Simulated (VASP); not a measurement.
## BaO: single point with r2SCAN

Crystal: BaO.

```
CELL_PARAMETERS angstrom
0.00000 2.77194 2.77194
2.77194 0.00000 2.77194
2.77194 2.77194 0.00000
ATOMIC_POSITIONS crystal
Ba 0.00000 0.00000 0.00000
O 0.50000 0.50000 0.50000
```

```json
{
 "Program": "VASP 6.6.1",
 "Task": "single point",
 "Functional": "r2SCAN",
 "Potentials or basis": "VASP PAW PBE potentials, release 64 (Ba_sv, O)",
 "Cutoff": "660 eV",
 "k mesh": "4 × 4 × 4",
 "Occupations": "gaussian, width 0.01 eV",
 "Spin": "no spin polarisation",
 "Dipole correction": "no",
 "Further INCAR settings": "ALGO = Normal; EDIFF = 1e-06; NBANDS = 15"
}
```

| Item | Value |
| --- | --- |
| Pressure | 1.6 GPa |
| Band gap on the k mesh | 2.31 eV, direct |

Levels at points of the mesh, in eV from the valence-band top:
| k point | band 4 | band 5 | band 6 | band 7 | band 8 | band 9 | band 10 | band 11 | band 12 | band 13 |
| --- | --- | --- | --- | --- | --- | --- | --- | --- | --- | --- |
| (0.00, 0.00, 0.00) | -10.77 | -10.77 | -0.36 | -0.36 | -0.36 | 4.11 | 5.12 | 5.12 | 5.12 | 7.56 |
| (0.50, 0.00, 0.00) | -10.88 | -10.88 | -1.96 | -1.49 | -1.49 | 5.31 | 7.65 | 7.65 | 8.68 | 11.14 |
| (0.50, 0.50, 0.00) | -11.35 | -11.35 | -0.17 | -0.17 | 0.00 | 2.31 | 6.56 | 9.53 | 9.95 | 10.21 |

It took 49 s on 1 thread of AMD EPYC 7R43 64-Core Processor (Zen 3), on a shared host, peak memory 0.18 GiB.

Caveat: the k points lie up to 0.49 Å⁻¹ apart; the PAW data sets were made with another functional, which shifts forces and pressure a little; spin-orbit coupling is left out, which moves the levels of the heavy elements. A k mesh can miss the band edges.
